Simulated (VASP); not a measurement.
# Ta in VASP: single point with LDA

Aim: the single point of Ta with LDA.

Program: VASP 6.6.1. These are calculated values, not measurements. Logs are shortened: lines on timing, memory, paths and dates and some standing lists are left out, and cuts for length are marked.

### Step 1. The cell of the first run

The cell holds a slab with vacuum, 4 atoms: a = 2.817 Å, b = 2.817 Å, c = 28.088 Å, α = 90.00°, β = 90.00°, γ = 109.47°.

### Step 2. Single point, LDA

INCAR

```
ALGO = Normal
DIPOL = 0.5 0.5 0.334
EDIFF = 1E-6
ENCUT = 400
GGA_COMPAT = False
IDIPOL = 3
ISIF = 2
ISMEAR = 1
LASPH = True
LCHARG = False
LDIPOL = True
LREAL = False
LWAVE = False
NBANDS = 30
NELM = 120
NELMDL = -8
PREC = Accurate
SIGMA = 0.1
```

KPOINTS

```
k-points
0
Gamma
  12 12 1
```

POSCAR

```
Ta
1.0
    2.8169337498      0.0000000043      0.0000000000
   -0.9389778795      2.6558306219      0.0000000000
    0.0000000000      0.0000000000     28.0877037012
Ta
4
Direct
    0.0000000000      0.0000000000      0.2136166083
    0.4994404055      0.5005595945      0.2923489996
   -0.0015412816      0.0015412816      0.3739112515
    0.4975308022      0.5024691978      0.4556360662
```

Potentials or basis: VASP PAW LDA potentials, release 64 (Ta_pv).

Run with:

```console
$ cat potpaw_LDA.64/Ta_pv/POTCAR > POTCAR
$ mpirun -np 1 vasp_std > vasp.out
```

OUTCAR:

```text
EDIFF = 1E-6
   ENCUT = 400
   ISIF = 2
   ISMEAR = 1
   LASPH = True
   LREAL = False
   NELM = 120
   NELMDL = -8
   PREC = Accurate

 ion  position               nearest neighbor table
   1  0.000  0.000  0.214-   2 2.75   2 2.75   2 3.19   2 3.19
   2  0.499  0.501  0.292-   1 2.75   1 2.75   3 2.81   3 2.81   1 3.19   1 3.19   3 3.24   3 3.25

   3  0.998  0.002  0.374-   2 2.81   2 2.81   4 2.81   4 2.81   2 3.24   4 3.25   2 3.25   4 3.25

   4  0.498  0.502  0.456-   3 2.81   3 2.81   3 3.25   3 3.25

  LATTYP: Found a base centered orthorhombic cell.
 ALAT       =     3.2527149531
 B/A-ratio  =     1.4142135391
 C/A-ratio  =     8.6351568172

  Lattice vectors:

 A1 = (   2.8169337498,   0.0000000043,   0.0000000000)
 A2 = (  -0.9389778795,   2.6558306219,   0.0000000000)
 A3 = (   0.0000000000,   0.0000000000,  28.0877037012)

Analysis of symmetry for initial positions (statically):
=====================================================================
 Subroutine PRICEL returns:
 Original cell was already a primitive cell.

 Routine SETGRP: Setting up the symmetry group for a
 base centered orthorhombic supercell.

 Subroutine GETGRP returns: Found  2 space group operations
 (whereof  2 operations were pure point group operations)
 out of a pool of  8 trial point group operations.

The static configuration has the point symmetry C_1h.

Analysis of symmetry for dynamics (positions and initial velocities):
=====================================================================
 Subroutine PRICEL returns:
 Original cell was already a primitive cell.

 Routine SETGRP: Setting up the symmetry group for a
 base centered orthorhombic supercell.

 Subroutine GETGRP returns: Found  2 space group operations
 (whereof  2 operations were pure point group operations)
 out of a pool of  8 trial point group operations.

The dynamic configuration has the point symmetry C_1h.

 Subroutine INISYM returns: Found  2 space group operations
 (whereof  2 operations are pure point group operations),
 and found     1 'primitive' translations

----------------------------------------------------------------------------------------

                                     Primitive cell

  volume of cell :     210.1325

  direct lattice vectors                    reciprocal lattice vectors
     2.816933750  0.000000004  0.000000000     0.354995924  0.125510007  0.000000000
    -0.938977880  2.655830622  0.000000000    -0.000000001  0.376530036  0.000000000
     0.000000000  0.000000000 28.087703701     0.000000000  0.000000000  0.035602768

  length of vectors
     2.816933750  2.816933750 28.087703701     0.376530036  0.376530036  0.035602768

  position of ions in fractional coordinates (direct lattice)
     0.000000000  0.000000000  0.213616608
     0.499440406  0.500559594  0.292349000
     0.998458718  0.001541282  0.373911251
     0.497530802  0.502469198  0.455636066

  ion indices of the primitive-cell ions
   primitive index   ion index
                 1           1
                 2           2
                 3           3
                 4           4

----------------------------------------------------------------------------------------

 KPOINTS: k-points

Automatic generation of k-mesh.
 Grid dimensions read from file:
 generate k-points for:   12   12    1

 Generating k-lattice:

  Cartesian coordinates                     Fractional coordinates (reciprocal lattice)
     0.029582994  0.010459167  0.000000000     0.083333333  0.000000000  0.000000000
    -0.000000000  0.031377503  0.000000000     0.000000000  0.083333333  0.000000000
     0.000000000  0.000000000  0.035602768     0.000000000  0.000000000  1.000000000

  Length of vectors
     0.031377503  0.031377503  0.035602768

  Shift w.r.t. Gamma in fractional coordinates (k-lattice)
     0.000000000  0.000000000  0.000000000

 Subroutine IBZKPT returns following result:
 ===========================================

 Found     43 irreducible k-points:

 Following reciprocal coordinates:
            Coordinates               Weight
  0.000000  0.000000  0.000000      1.000000
  0.083333  0.000000  0.000000      4.000000
  0.166667  0.000000  0.000000      4.000000
  0.250000 -0.000000  0.000000      4.000000
  0.333333 -0.000000  0.000000      4.000000
  0.416667  0.000000  0.000000      4.000000
[... 16 lines left out ...]
  0.500000  0.166667  0.000000      4.000000
 -0.416667  0.166667  0.000000      4.000000
 [... further k-points ...]
   k-points           NKPTS =     43   k-points in BZ     NKDIM =     43   number of bands    NBANDS=     30
   number of dos      NEDOS =    301   number of ions     NIONS =      4
   total plane-waves  NPLWV =  62208
   dimension x,y,z NGX =    18 NGY =   18 NGZ =  192
   dimension x,y,z NGXF=    36 NGYF=   36 NGZF=  384
   ions per type =               4
   NGX,Y,Z   is equivalent  to a cutoff of  10.62, 10.62, 11.36 a.u.
   NGXF,Y,Z  is equivalent  to a cutoff of  21.25, 21.25, 22.73 a.u.
 SYSTEM =  unknown system
   PREC   = accura    normal or accurate (medium, high low for compatibility)
   ISTART =      0    job   : 0-new  1-cont  2-samecut
   ICHARG =      2    charge: 1-file 2-atom 10-const
   ISPIN  =      1    spin polarized calculation?
   LNONCOLLINEAR =      F non collinear calculations
   LSORBIT =      F    spin-orbit coupling
   LASPH  =      T    aspherical Exc in radial PAW
   ENCUT  =  400.0 eV  29.40 Ry    5.42 a.u.   4.59  4.59 45.80*2*pi/ulx,y,z
   NELM   =    120;   NELMIN=  2; NELMDL= -8     # of ELM steps
   EDIFF  = 0.1E-05   stopping-criterion for ELM
   LREAL  =      F    real-space projection
[... 7 lines left out ...]
   TEBEG  =    0.0;   TEEND  =   0.0 temperature during run
   PSTRESS=    0.0 pullay stress
   NELECT =      44.0000    total number of electrons
   NUPDOWN=      -1.0000    fix difference up-down
   EMIN   =  10.00;   EMAX   =-10.00  energy-range for DOS
   EFERMI =   0.00;   METHOD = LEGACY
   ISMEAR =     1;   SIGMA  =   0.10  broadening in eV -4-tet -1-fermi 0-gaus
   EFERMI_NEDOS =   21; number of points for ismear=-14 and -15
   IALGO  =     38    algorithm
   IMIX   =      4    mixing-type and parameters
     AMIX     =   0.40;   BMIX     =  1.00
     AMIX_MAG =   1.60;   BMIX_MAG =  1.00
  volume/ion in A,a.u.               =      52.53       354.51
  Fermi-wavevector in a.u.,A,eV,Ry     =   0.972138  1.837075 12.858220  0.945053
  Thomas-Fermi vector in A             =   2.102412
   LORBIT       =      0    0 simple, 1 ext, 2 COOP (PROOUT), +10 PAW based schemes
   GGA     = CA    functional components
   LHFCALC =     F    Hartree Fock is set to
   AEXX    =    0.0000 exact exchange contribution
   IVDW    =     0    specifies the selected vdW correction
   LEPSILON=     F    determine dielectric tensor
   LRPA    =     F    only Hartree local field effects (RPA)
 non-spin polarized calculation
 Methfessel and Paxton  Order N= 1 SIGMA  =   0.10
  energy-cutoff  :      400.00
  volume of cell :      210.13
 maximum number of plane-waves:      3893
   NGX =  9   NGY =  9   NGZ = 91

 dipolmoment           0.000000      0.000000     -0.027256 electrons x Angstroem

 number of electron      43.9999995 magnetization

 dipolmoment           0.000000      0.000000      0.002334 electrons x Angstroem

 Free energy of the ion-electron system (eV)
  ---------------------------------------------------
  ext. energy  EPLUGINS =         0.00000000
  ---------------------------------------------------
  free energy    TOTEN  =       -48.81312088 eV

  energy without entropy =      -48.81213558  energy(sigma->0) =      -48.81279245

 E-fermi :  -1.3268     XC(G=0):  -5.0743

 val. band max:       -1.3277576686   @ k =   0.5000  -0.0000   0.0000
 cond. band min:      -1.3202231864   @ k =  -0.3333   0.2500   0.0000
 fundamental gap:      0.0075344823
 Fermi energy:        -1.3268122456

 k-point     1 :       0.0000    0.0000    0.0000
  band No.  band energies     occupation
      1     -35.5639      2.00000
      2     -35.3867      2.00000
      3     -34.8258      2.00000
      4     -34.7431      2.00000
      5     -34.7212      2.00000
      6     -34.4712      2.00000
[... 22 lines left out ...]
     29       2.2310      0.00000
     30       2.3510      0.00000

 k-point     2 :       0.0833    0.0000    0.0000
  band No.  band energies     occupation
      1     -35.5419      2.00000
      2     -35.3805      2.00000
      3     -34.8797      2.00000
      4     -34.7824      2.00000
      5     -34.7119      2.00000
      6     -34.5081      2.00000
[... 22 lines left out ...]
     29       2.0181      0.00000
     30       2.2668      0.00000

 k-point     3 :       0.1667    0.0000    0.0000
  band No.  band energies     occupation
      1     -35.4820      2.00000
      2     -35.3682      2.00000
      3     -35.0131      2.00000
      4     -34.9265      2.00000
      5     -34.7496      2.00000
      6     -34.5803      2.00000
[... 22 lines left out ...]
     29       1.8788      0.00000
     30       2.1096      0.00000

 k-point     4 :       0.2500   -0.0000    0.0000
  band No.  band energies     occupation
      1     -35.4135      2.00000
      2     -35.3693      2.00000
      3     -35.1976      2.00000
      4     -35.1534      2.00000
      5     -34.8853      2.00000
      6     -34.7197      2.00000
[... 616 lines left out ...]
     29       2.9805      0.00000
     30       3.0952      0.00000

 k-point    23 :       0.5000    0.1667    0.0000
  band No.  band energies     occupation
      1     -35.5980      2.00000
      2     -35.5818      2.00000
      3     -35.4084      2.00000
      4     -35.3485      2.00000
      5     -35.0845      2.00000
      6     -34.9397      2.00000
[... 22 lines left out ...]
     29       2.7791      0.00000
     30       3.0348      0.00000

 k-point    24 :      -0.4167    0.1667    0.0000
  band No.  band energies     occupation
      1     -35.5203      2.00000
      2     -35.4942      2.00000
      3     -35.3633      2.00000
      4     -35.2773      2.00000
      5     -35.1358      2.00000
      6     -34.9438      2.00000
[... 22 lines left out ...]
     29       2.4611      0.00000
     30       2.9858      0.00000

 [... further k-points ...]

------------------------ aborting loop because EDIFF is reached ----------------------------------------

 vacuum level on the upper side and lower side of the slab       (xc-potential included)         0.020        -0.036

  FORCE on cell =-STRESS in cart. coord.  units (eV):
  Direction    XX          YY          ZZ          XY          YZ          ZX
  --------------------------------------------------------------------------------------
  -------------------------------------------------------------------------------------
  Total       -3.6137170     -3.3878256     -1.0912962      0.3194586     -0.0250718      0.0354569
  in kB      -27.5531641    -25.8308317     -8.3207024      2.4357459     -0.1911627      0.2703447
  external PRESSURE =     -20.5682327 kB  Pullay stress =       0.0000000 kB

 VOLUME and BASIS-vectors are now :
 -----------------------------------------------------------------------------
  energy-cutoff  :      400.00
  volume of cell :      210.13
      direct lattice vectors                 reciprocal lattice vectors
     2.816933750  0.000000004  0.000000000     0.354995924  0.125510007  0.000000000
    -0.938977880  2.655830622  0.000000000    -0.000000001  0.376530036  0.000000000
     0.000000000  0.000000000 28.087703701     0.000000000  0.000000000  0.035602768

 POSITION                                       TOTAL-FORCE (eV/Angst)
 -----------------------------------------------------------------------------------
      0.00000      0.00000      6.00000        -0.004160      0.002942     -0.039616
      0.93688      1.32940      8.21141        -0.001211      0.000856      0.068433
      2.81114      0.00409     10.50231        -0.000685      0.000484      0.436948
      0.92970      1.33447     12.79777         0.006056     -0.004282     -0.465765
 -----------------------------------------------------------------------------------
    total drift:                               -0.000058      0.000041      0.000001

  FREE ENERGIE OF THE ION-ELECTRON SYSTEM (eV)
  ---------------------------------------------------
  free  energy   TOTEN  =       -48.8131208791 eV

  energy  without entropy=      -48.8121355798  energy(sigma->0) =      -48.81279245

 vacuum level on the upper side and lower side of the slab         3.686         3.609
```

It took 8.6 min on 1 thread of Intel Xeon 8481C, shared host; peak memory 0.28 GiB.

Results:

```yaml
Free_energy: -48.8131 eV
Largest_force: 0.466 eV/Å
Band_gap_on_the_k_mesh: zero (bands 22 and 23 overlap by 2.19 eV)
```

Forces on the atoms (eV/Å):
```
Ta  -0.004  0.003 -0.040
Ta  -0.001  0.001  0.068
Ta  -0.001  0.000  0.437
Ta   0.006 -0.004 -0.466
```

Levels at points of the mesh, in eV from the Fermi level:
```tsv
k point	band 19	band 20	band 21	band 22	band 23	band 24	band 25	band 26
(0.00, 0.00, 0.00)	-0.60	-0.42	-0.29	0.36	0.42	0.57	0.96	1.53
(0.50, 0.00, 0.00)	-1.51	-1.49	-0.01	0.00	1.50	1.51	3.34	3.36
(0.50, 0.50, 0.00)	-1.38	-0.76	0.07	1.72	1.93	2.50	2.56	2.79
```

Caveat: spin-orbit coupling is left out, which moves the levels of the heavy elements.
